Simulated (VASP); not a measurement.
# MnS (Fm-3m) in VASP: a series of runs

MnS is run at these levels: PBE; tasks: single point.

Program: VASP 6.6.1. These are calculated values, not measurements. Logs are shortened: lines on timing, memory, paths and dates and some standing lists are left out, and cuts for length are marked.

## 1. The cell of the first run

It takes space group Fm-3m (No. 225, cubic). The conventional cell has a = 4.723 Å, b = 4.723 Å, c = 4.723 Å, α = 90.00°, β = 90.00°, γ = 90.00°. Within 3.1 Å of Mn (site symmetry m-3m) lie 6 S at 2.36 Å. Within 3.1 Å of S (site symmetry m-3m) lie 6 Mn at 2.36 Å.

## 2. Single point, PBE (volume scaled by 1.020)

The input, INCAR:

```
SYSTEM = MnS
ALGO = Normal
EDIFF = 1E-7
ENCUT = 520
GGA = PE
ISIF = 2
ISMEAR = 0
LASPH = .True.
LCHARG = .False.
LREAL = .False.
LWAVE = .False.
NBANDS = 16
NELM = 60
PREC = Accurate
SIGMA = 0.05
```

The input, KPOINTS:

```
k-points
0
Gamma
  12 12 12
  0 0 0
```

The input, POSCAR:

```
MnS
1.0
    0.0000000000      2.3615296015      2.3615296015
    2.3615296015      0.0000000000      2.3615296015
    2.3615296015      2.3615296015      0.0000000000
Mn S
1 1
Direct
    0.0000000000      0.0000000000      0.0000000000
    0.5000000000      0.5000000000      0.5000000000
```

Potentials or basis: VASP PAW PBE potentials, release 64 (Mn_pv, S).

Launch:

```bash
> cat potpaw_PBE.64/Mn_pv/POTCAR potpaw_PBE.64/S/POTCAR > POTCAR
> mpirun -np 1 vasp_std > vasp.out
```

OUTCAR:

```text
SYSTEM = MnS
   EDIFF = 1E-7
   ENCUT = 520
   GGA = PE
   ISIF = 2
   ISMEAR = 0
   LASPH = .True.
   LREAL = .False.
   NELM = 60
   PREC = Accurate

 ion  position               nearest neighbor table
   1  0.000  0.000  0.000-   2 2.36   2 2.36   2 2.36   2 2.36   2 2.36   2 2.36
   2  0.500  0.500  0.500-   1 2.36   1 2.36   1 2.36   1 2.36   1 2.36   1 2.36

  LATTYP: Found a face centered cubic cell.
 ALAT       =     4.7230592030

  Lattice vectors:

 A1 = (   0.0000000000,   2.3615296015,   2.3615296015)
 A2 = (   2.3615296015,   0.0000000000,   2.3615296015)
 A3 = (   2.3615296015,   2.3615296015,   0.0000000000)

Analysis of symmetry for initial positions (statically):
=====================================================================
 Subroutine PRICEL returns:
 Original cell was already a primitive cell.

 Routine SETGRP: Setting up the symmetry group for a
 face centered cubic supercell.

 Subroutine GETGRP returns: Found 48 space group operations
 (whereof 48 operations were pure point group operations)
 out of a pool of 48 trial point group operations.

The static configuration has the point symmetry O_h .

Analysis of symmetry for dynamics (positions and initial velocities):
=====================================================================
 Subroutine PRICEL returns:
 Original cell was already a primitive cell.

 Routine SETGRP: Setting up the symmetry group for a
 face centered cubic supercell.

 Subroutine GETGRP returns: Found 48 space group operations
 (whereof 48 operations were pure point group operations)
 out of a pool of 48 trial point group operations.

The dynamic configuration has the point symmetry O_h .

 Subroutine INISYM returns: Found 48 space group operations
 (whereof 48 operations are pure point group operations),
 and found     1 'primitive' translations

----------------------------------------------------------------------------------------

                                     Primitive cell

  volume of cell :      26.3397

  direct lattice vectors                    reciprocal lattice vectors
     0.000000000  2.361529602  2.361529602    -0.211727179  0.211727179  0.211727179
     2.361529602  0.000000000  2.361529602     0.211727179 -0.211727179  0.211727179
     2.361529602  2.361529602  0.000000000     0.211727179  0.211727179 -0.211727179

  length of vectors
     3.339707190  3.339707190  3.339707190     0.366722231  0.366722231  0.366722231

  position of ions in fractional coordinates (direct lattice)
[... 75 lines left out ...]
   LSORBIT =      F    spin-orbit coupling
   LASPH  =      T    aspherical Exc in radial PAW
   ENCUT  =  520.0 eV  38.22 Ry    6.18 a.u.   6.21  6.21  6.21*2*pi/ulx,y,z
   NELM   =     60;   NELMIN=  2; NELMDL= -5     # of ELM steps
   EDIFF  = 0.1E-06   stopping-criterion for ELM
   LREAL  =      F    real-space projection
   EDIFFG = 0.1E-05   stopping-criterion for IOM
   NSW    =      0    number of steps for IOM
   IBRION =     -1    ionic relax: 0-MD 1-quasi-New 2-CG
   NFREE  =      0    steps in history (QN), initial steepest desc. (CG)
   ISIF   =      2    stress and relaxation
   ISYM   =      2    0-nonsym 1-usesym 2-fastsym
   POTIM  = 0.5000    time-step for ionic-motion
   TEBEG  =    0.0;   TEEND  =   0.0 temperature during run
   PSTRESS=    0.0 pullay stress
   NELECT =      19.0000    total number of electrons
   NUPDOWN=      -1.0000    fix difference up-down
   EMIN   =  10.00;   EMAX   =-10.00  energy-range for DOS
   EFERMI =   0.00;   METHOD = LEGACY
   ISMEAR =     0;   SIGMA  =   0.05  broadening in eV -4-tet -1-fermi 0-gaus
   EFERMI_NEDOS =   21; number of points for ismear=-14 and -15
   IALGO  =     38    algorithm
   IMIX   =      4    mixing-type and parameters
     AMIX     =   0.40;   BMIX     =  1.00
     AMIX_MAG =   1.60;   BMIX_MAG =  1.00
  volume/ion in A,a.u.               =      13.17        88.87
  Fermi-wavevector in a.u.,A,eV,Ry     =   1.468214  2.774522 29.329423  2.155652
  Thomas-Fermi vector in A             =   2.583738
   LORBIT       =      0    0 simple, 1 ext, 2 COOP (PROOUT), +10 PAW based schemes
   GGA     = PE    functional components
   LHFCALC =     F    Hartree Fock is set to
   AEXX    =    0.0000 exact exchange contribution
   IVDW    =     0    specifies the selected vdW correction
   LEPSILON=     F    determine dielectric tensor
   LRPA    =     F    only Hartree local field effects (RPA)
 non-spin polarized calculation
 Gauss-broadening in eV      SIGMA  =   0.05
  energy-cutoff  :      520.00
  volume of cell :       26.34
 maximum number of plane-waves:       725
 NGX is ok and might be reduce to    28
   NGX = 13   NGY = 13   NGZ = 13

 number of electron      18.9999991 magnetization

 Free energy of the ion-electron system (eV)
  ---------------------------------------------------
  ext. energy  EPLUGINS =         0.00000000
  ---------------------------------------------------
  free energy    TOTEN  =       -12.81905418 eV

  energy without entropy =      -12.80579922  energy(sigma->0) =      -12.81242670

 E-fermi :   9.7306     XC(G=0): -12.2380

 val. band max:        9.7298876690   @ k =  -0.3333   0.1667   0.0000
 cond. band min:       9.7313958364   @ k =   0.5000   0.5000   0.0000
 fundamental gap:      0.0015081674
 Fermi energy:         9.7306272956

 k-point     1 :       0.0000    0.0000    0.0000
  band No.  band energies     occupation
      1     -38.2069      2.00000
      2     -38.2069      2.00000
      3     -38.2069      2.00000
      4      -6.6137      2.00000
      5       7.9634      2.00000
      6       7.9634      2.00000
[... 433 lines left out ...]
      3     -38.2136      2.00000
      4      -4.3734      2.00000
      5       1.8518      2.00000
      6       4.3590      2.00000
[... 8 lines left out ...]
     15      17.7208      0.00000
     16      20.7682      0.00000

 [... further k-points ...]
[... 5 lines left out ...]
  --------------------------------------------------------------------------------------
  -------------------------------------------------------------------------------------
  Total       -0.4674433     -0.4674433     -0.4674433     -0.0000000     -0.0000000      0.0000000
  in kB      -28.4334368    -28.4334368    -28.4334368     -0.0000000     -0.0000000      0.0000000
  external PRESSURE =     -28.4334368 kB  Pullay stress =       0.0000000 kB

 VOLUME and BASIS-vectors are now :
 -----------------------------------------------------------------------------
  energy-cutoff  :      520.00
  volume of cell :       26.34
      direct lattice vectors                 reciprocal lattice vectors
     0.000000000  2.361529602  2.361529602    -0.211727179  0.211727179  0.211727179
     2.361529602  0.000000000  2.361529602     0.211727179 -0.211727179  0.211727179
     2.361529602  2.361529602  0.000000000     0.211727179  0.211727179 -0.211727179

 POSITION                                       TOTAL-FORCE (eV/Angst)
 -----------------------------------------------------------------------------------
      0.00000      0.00000      0.00000        -0.000000      0.000000     -0.000000
      2.36153      2.36153      2.36153         0.000000      0.000000      0.000000
 -----------------------------------------------------------------------------------
    total drift:                               -0.000000      0.000000      0.000000

  FREE ENERGIE OF THE ION-ELECTRON SYSTEM (eV)
  ---------------------------------------------------
  free  energy   TOTEN  =       -12.8190541759 eV

  energy  without entropy=      -12.8057992174  energy(sigma->0) =      -12.81242670
```

stdout:

```text
POSCAR found type information on POSCAR MnS
 POSCAR found :  2 types and       2 ions
 scaLAPACK will be used
 LDA part: xc-table for (Slater+PW92), standard interpolation
 POSCAR, INCAR and KPOINTS ok, starting setup
 FFT: planning ... GRIDC
 FFT: planning ... GRID_SOFT
 FFT: planning ... GRID
 WAVECAR not read
 entering main loop
```

It took 46 s on 1 thread of Intel Xeon Platinum 8259CL at 2.50GHz (Skylake/Cascade Lake), shared host; peak memory 0.17 GiB.

Results:

```
Free energy : -12.8191 eV
Pressure    : -2.8 GPa
```

Caveat: the cell differs from its parent crystal (volume scaled by 1.020); the run has no spin polarisation; semilocal functionals often make such compounds metallic where correlation or magnetic order opens a gap, which also shifts bond lengths.

## 3. Single point, PBE (volume scaled by 1.040)

The input, INCAR:

```
ALGO = Normal ; EDIFF = 1E-6
ENCUT = 520 ; GGA = PE
ISIF = 2 ; ISMEAR = 0
LASPH = True ; LCHARG = False
LREAL = False ; LWAVE = False
NBANDS = 16 ; NELM = 100
PREC = Accurate ; SIGMA = 0.05
```

The input, KPOINTS:

```
k-points
0
Gamma
  12 12 12
```

The input, POSCAR:

```
MnS
1.0
    0.0000000000      2.3768646390      2.3768646390
    2.3768646390      0.0000000000      2.3768646390
    2.3768646390      2.3768646390      0.0000000000
Mn S
1 1
Direct
    0.0000000000      0.0000000000      0.0000000000
    0.5000000000      0.5000000000      0.5000000000
```

Potentials or basis: VASP PAW PBE potentials, release 64 (Mn_pv, S).

Launch:

```bash
> cat potpaw_PBE.64/Mn_pv/POTCAR potpaw_PBE.64/S/POTCAR > POTCAR
> mpirun -np 1 vasp_std > vasp.out
```

Wall time 58 s (1 thread of Intel Xeon Platinum 8259CL at 2.50GHz (Skylake/Cascade Lake), shared host); peak memory 0.17 GiB.

The run converged. Its results:

```yaml
Free_energy: -12.8058 eV
Pressure: -5.3 GPa
```

Levels at points of the mesh, in eV from the Fermi level:
| k point | band 5 | band 6 | band 7 | band 8 | band 9 | band 10 | band 11 | band 12 | band 13 | band 14 |
| --- | --- | --- | --- | --- | --- | --- | --- | --- | --- | --- |
| (0.00, 0.00, 0.00) | -1.77 | -1.77 | -1.77 | -1.55 | -1.55 | -1.55 | -1.40 | -1.40 | 5.03 | 10.30 |
| (0.50, 0.00, 0.00) | -8.20 | -4.81 | -4.81 | -0.30 | -0.30 | 0.14 | 3.15 | 3.15 | 3.67 | 6.49 |
| (0.50, 0.50, 0.00) | -7.04 | -3.86 | -3.86 | -2.87 | -0.85 | 0.00 | 0.00 | 0.62 | 2.86 | 7.33 |

Caveat: the cell differs from its parent crystal (volume scaled by 1.040); the run has no spin polarisation; semilocal functionals often make such compounds metallic where correlation or magnetic order opens a gap, which also shifts bond lengths.

## 4. Single point, PBE

This run uses another cell than the first one, of 15.90 Å³/atom, 1.207 times its volume.

The input, INCAR:

```
SYSTEM = MnS
PREC     = Accurate       ! precision mode
ENCUT    = 520            ! plane-wave cutoff, eV
EDIFF    = 1E-6           ! SCF threshold, eV
ISMEAR   = 0              ! smearing method
SIGMA    = 0.05           ! smearing width, eV
LREAL    = .FALSE.        ! projectors in reciprocal space
LASPH    = .TRUE.         ! aspherical terms in the spheres
NELM     = 100            ! most SCF steps
ALGO     = Normal         ! electronic algorithm
ISIF     = 2              ! what is computed and relaxed
LWAVE    = .FALSE.        ! write WAVECAR
LCHARG   = .FALSE.        ! write CHGCAR
GGA      = PE             ! functional
NBANDS   = 16             ! bands
```

The input, KPOINTS:

```
Automatic mesh
0
G
  12 12 12
  0 0 0
```

The input, POSCAR:

```
MnS
1.0
    0.0000000000      2.5146171022      2.5146171022
    2.5146171022      0.0000000000      2.5146171022
    2.5146171022      2.5146171022      0.0000000000
Mn S
1 1
Direct
    0.0000000000      0.0000000000      0.0000000000
    0.5000000000      0.5000000000      0.5000000000
```

Launch:

```bash
> cat potpaw_PBE.64/Mn_pv/POTCAR potpaw_PBE.64/S/POTCAR > POTCAR
> mpirun -np 1 vasp_std > vasp.out
```

Run time: 45 s. Hardware: 1 thread of Intel Xeon Platinum 8259CL at 2.50GHz (Skylake/Cascade Lake), shared host; peak memory 0.17 GiB.

It converged, with:

* Free energy: -12.3757 eV
* Pressure: -19.8 GPa

Levels at points of the mesh, in eV from the Fermi level:
| k point | band 6 | band 7 | band 8 | band 9 | band 10 | band 11 | band 12 | band 13 |
| --- | --- | --- | --- | --- | --- | --- | --- | --- |
| (0.00, 0.00, 0.00) | -1.73 | -1.73 | -1.10 | -1.10 | -1.10 | -1.00 | -1.00 | 3.39 |
| (0.50, 0.00, 0.00) | -4.06 | -4.06 | -0.21 | -0.21 | 0.09 | 2.42 | 2.42 | 3.60 |
| (0.50, 0.50, 0.00) | -3.42 | -3.42 | -2.05 | -0.60 | 0.01 | 0.01 | 0.43 | 2.31 |

Caveat: the run has no spin polarisation; semilocal functionals often make such compounds metallic where correlation or magnetic order opens a gap, which also shifts bond lengths. With open d or f shells a metallic result of PBE can be an artefact of self-interaction; +U or a hybrid may open a gap.

## 5. Overview

| cell | gap on the mesh (eV) | pressure (GPa) |
| --- | --- | --- |
| a = 3.340 Å, angles 60.0°, 2 atoms | none | -2.8 |
| a = 3.361 Å, angles 60.0°, 2 atoms | none | -5.3 |
| a = 3.556 Å, angles 60.0°, 2 atoms | none | -19.8 |

Alike in all rows: task single point; level PBE; potentials or basis VASP PAW PBE potentials, release 64 (Mn_pv, S); no spin polarisation; k mesh 12 × 12 × 12; cutoff (eV) 520; smearing gaussian 0.05 eV.

Caveats: the run has no spin polarisation; semilocal functionals often make such compounds metallic where correlation or magnetic order opens a gap, which also shifts bond lengths.

Absolute energies hang on the potentials; compare differences alone.
